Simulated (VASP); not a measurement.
BeS2:

```xyz
3
Lattice="3.7071 0.0000 0.0000 0.0000 3.7071 0.0000 0.0000 0.0000 4.4458" Properties=species:S:1:pos:R:3 pbc="T T T"
Be    0.0000    0.0000    0.6107
S     1.8536    0.0000    3.4890
S     0.0000    1.8536    3.4890
```

The cell was generated, and may not be a known phase.

| Quantity | Value |
| --- | --- |
| Program | VASP 6.6.1 |
| Task | relaxation of cell and atoms |
| Functional | PBE |
| Potentials or basis | VASP PAW PBE potentials, release 64 (Be, S) |
| Cutoff | 600 eV |
| k mesh | 5 × 5 × 5 |
| Occupations | gaussian, width 0.2 eV |
| Spin | no spin polarisation |

At the start: pressure -5.1 GPa; volume 20.37 Å³/atom.

How do energy, volume and symmetry change on relaxing?

Over 17 steps the energy falls by 462.0 meV/atom and the volume is 21.98 Å³/atom (+7.9 %); space group P4mm (No. 99, to 0.1 Å) before and after.

Step by step:
| step | energy change (eV) | largest force (eV/Å) | pressure (GPa) | volume (Å³) |
| --- | --- | --- | --- | --- |
| 1 | 0.0000 | 1.9703 | -5.14 | 61.10 |
| 2 | -0.6938 | 1.4343 | -0.93 | 55.35 |
| 3 | -1.0013 | 0.5916 | 5.00 | 50.83 |
| 4 | -0.4169 | 1.5041 | 24.36 | 41.88 |
| 5 | -1.0257 | 0.2608 | 6.80 | 49.13 |
| 6 | -1.1825 | 0.4577 | -0.13 | 52.82 |
| 7 | -1.1955 | 0.4352 | 1.28 | 51.99 |
| 8 | -1.2294 | 0.4722 | 0.55 | 53.39 |
| 9 | -1.3016 | 0.4564 | -1.21 | 57.70 |
| 10 | -1.3267 | 0.1987 | -3.07 | 66.86 |
| 11 | -1.3366 | 0.2827 | -2.50 | 63.56 |
| 12 | -1.3578 | 0.1615 | -1.70 | 63.79 |
| 13 | -1.3778 | 0.0904 | 0.01 | 64.22 |
| 14 | -1.3781 | 0.1291 | 0.28 | 64.28 |
| 15 | -1.3793 | 0.1189 | 0.27 | 64.45 |
| 16 | -1.3824 | 0.0873 | 0.24 | 64.94 |
| 17 | -1.3861 | 0.0184 | 0.18 | 65.93 |

Final structure:
```cif
data_structure
_symmetry_space_group_name_H-M 'P 1'
_symmetry_Int_Tables_number 1
_cell_length_a 3.9525
_cell_length_b 3.9525
_cell_length_c 4.2202
_cell_angle_alpha 90.000
_cell_angle_beta 90.000
_cell_angle_gamma 90.000
_cell_volume 65.93
loop_
_atom_site_label
_atom_site_type_symbol
_atom_site_fract_x
_atom_site_fract_y
_atom_site_fract_z
_atom_site_occupancy
Be1 Be 0.00000 0.00000 0.00773 1
S1 S 0.50000 0.00000 0.84961 1
S2 S 0.00000 0.50000 0.84961 1
```

Time and hardware: the PBE cell relaxation behind this (3 atoms in its input) took 4.2 min (wall time) on one MPI rank of Intel Xeon (Emerald Rapids). Command: `mpirun -np 1 vasp_std > vasp.out`. The host was shared with other jobs, which can slow a run.
